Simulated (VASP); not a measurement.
Runs of VASP 6.6.1 on C. The structure is that of space group Fmmm (No. 69), or close to it. The cells are those of the table. 

```tsv
spin	cell	pressure (GPa)	moment (μB)	largest force (eV/Å)
collinear	a = 3.907, b = 3.488, c = 2.490 Å, angles 79.7, 61.4, 38.8°, 2 atoms	(a)	0.00	0.04
off	a = 4.120, b = 3.761, c = 2.379 Å, angles 80.9, 64.3, 34.8°, 2 atoms	30.3	-	0.02
off	a = 4.043, b = 3.664, c = 2.416 Å, angles 80.5, 63.4, 36.1°, 2 atoms	15.8	-	0.02
non-collinear, zero start, SOC	a = 3.849, b = 3.409, c = 2.525 Å, angles 79.3, 60.5, 40.1°, 2 atoms	-19.7	0.00	0.03
```

Alike in all rows: task single point; level PBEsol; potentials or basis VASP PAW PBE potentials, release 64 (C); k mesh 14 × 14 × 14; cutoff (eV) 600; smearing gaussian 0.05 eV.

Fill in the values left out.

(a) -9.2.

Caveats: this functional lacks dispersion, which binds layers or chains, so the pressure and a relaxed spacing across them are unreliable; the PAW data sets were made with another functional, which shifts forces and pressure a little; the stress differs along the axes, from -15 to 3 GPa (at least some runs); the stress differs along the axes, from -0 to 46 GPa (at least some runs); the stress differs along the axes, from 1 to 23 GPa (at least some runs); the stress differs along the axes, from -32 to 4 GPa (at least some runs).

Wall times with 2 atoms in the input: PBEsol single point (3 runs), 2.1 to 5.6 min each; PBEsol single point with spin-orbit coupling, 8.2 min. They ran on one MPI rank of virtual AMD Turin. Launch command of the longest: `mpirun -np 1 vasp_ncl > vasp.out`. This isn't a like-for-like benchmark. The hosts were shared, so the times are rough.
